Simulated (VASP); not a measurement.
A run of VASP 6.6.1 is set up as follows.

Contents of INCAR:

```
PREC = Accurate
ENCUT = 500
EDIFF = 1E-6
ISMEAR = 0
SIGMA = 0.15
LREAL = False
LASPH = True
NELM = 120
ALGO = Normal
ISIF = 2
LWAVE = False
LCHARG = False
GGA = PE
NBANDS = 35
GGA_COMPAT = False
```

File KPOINTS:

```
regular mesh
0
Gamma
  3 3 2
```

File POSCAR:

```
BaPtPbSe3
1.0
    4.3583374392      0.0000000000      0.0000000000
    0.0000000000      4.3583374392      0.0000000000
    0.0000000000      0.0000000000     10.4481556509
Ba Pt Pb Se
1 1 1 3
Direct
    0.5000000000      0.5000000000      0.5000000000
    0.0000000000      0.0000000000      0.5000000000
    0.5000000000      0.5000000000      0.0000000000
    0.0000000000      0.0000000000      0.0000000000
    0.0000000000      0.0000000000      0.2711721154
    0.0000000000      0.0000000000      0.7288278846
```

Potentials or basis: VASP PAW PBE potentials, release 64 (Ba_sv, Pt, Pb_d, Se).

Run with:

```bash
$ cat potpaw_PBE.64/Ba_sv/POTCAR potpaw_PBE.64/Pt/POTCAR potpaw_PBE.64/Pb_d/POTCAR potpaw_PBE.64/Se/POTCAR > POTCAR
$ mpirun -np 1 vasp_std > vasp.out
```

**Question.** What does it give for the pressure?

**Answer.** 0.3 GPa.

**Question.** Estimate the band gap on the k mesh.

**Answer.** Zero (bands 26 and 27 overlap by 0.55 eV).

**Question.** Estimate the largest force.

**Answer.** 0.011 eV/Å.

Forces on the atoms (eV/Å):
```
Ba   0.000  0.000  0.000
Pt   0.000  0.000  0.000
Pb   0.000  0.000  0.000
Se   0.000  0.000  0.000
Se   0.000  0.000  0.011
Se   0.000  0.000 -0.011
```

Caveat: the k points lie up to 0.48 Å⁻¹ apart, too coarse for converged energies and pressures of a metal; spin-orbit coupling is left out, which moves the levels of the heavy elements.

Time and hardware: the PBE single point behind this (6 atoms in its input) took 93 s (wall time) on one MPI rank of Intel Xeon 8259CL. The host was shared, so the time is rough.
